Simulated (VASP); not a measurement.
**Mg2O3: single point with PBE**

Crystal: Mg2O3.

```
Mg O
1.0
     1.50825   -5.25423    0.00000
     1.50825    5.25423    0.00000
     0.00000    0.00000    6.41717
Mg O
4 6
Direct
  0.23303 0.76697 0.75000
  0.76697 0.23303 0.25000
  0.50000 0.50000 0.00000
  0.50000 0.50000 0.50000
  0.61135 0.38865 0.75000
  0.87301 0.12699 0.87020
  0.38865 0.61135 0.25000
  0.12699 0.87301 0.12980
  0.87301 0.12699 0.62980
  0.12699 0.87301 0.37020
```

The cell was generated, and may not be a known phase.

```
Program             : VASP 6.6.1
Task                : single point
Functional          : PBE
Potentials or basis : VASP PAW PBE potentials, release 64 (Mg, O)
Cutoff              : 520 eV
k mesh              : 6 × 6 × 3
Occupations         : gaussian, width 0.2 eV
Spin                : no spin polarisation
```

The pressure is 0.1 GPa, the largest force is 0.147 eV/Å and the band gap on the k mesh is 2.78 eV (least direct gap 2.81 eV).

Forces on the atoms (eV/Å):
```
Mg   0.000 -0.004  0.000
Mg   0.000  0.004  0.000
Mg   0.000  0.000  0.000
Mg   0.000  0.000  0.000
O    0.000 -0.039  0.000
O    0.000  0.008  0.147
O    0.000  0.039  0.000
O    0.000 -0.008 -0.147
O    0.000  0.008 -0.147
O    0.000 -0.008  0.147
```

Stress tensor (GPa, compression positive):
```
-0.06  0.00  0.00
 0.00 -0.16  0.00
 0.00  0.00  0.61
```

Levels at points of the mesh, in eV from the valence-band top:
| k point | band 18 | band 19 | band 20 | band 21 | band 22 | band 23 | band 24 | band 25 | band 26 | band 27 |
| --- | --- | --- | --- | --- | --- | --- | --- | --- | --- | --- |
| (0.00, 0.00, 0.00) | -0.54 | -0.43 | -0.33 | -0.30 | -0.24 | 3.36 | 3.80 | 4.51 | 6.53 | 8.32 |
| (0.50, 0.00, 0.00) | -1.30 | -1.10 | -0.73 | -0.55 | -0.39 | 3.05 | 3.17 | 8.32 | 8.32 | 9.60 |
| (0.50, 0.50, 0.00) | -0.73 | -0.46 | -0.31 | -0.30 | -0.21 | 3.60 | 3.64 | 6.00 | 6.72 | 8.10 |

Run time: 58 s on 1 thread of Intel(R) Xeon(R) 6975P-C (Granite Rapids), with other jobs on the host, peak memory 0.3 GiB.

A k mesh can miss the band edges.
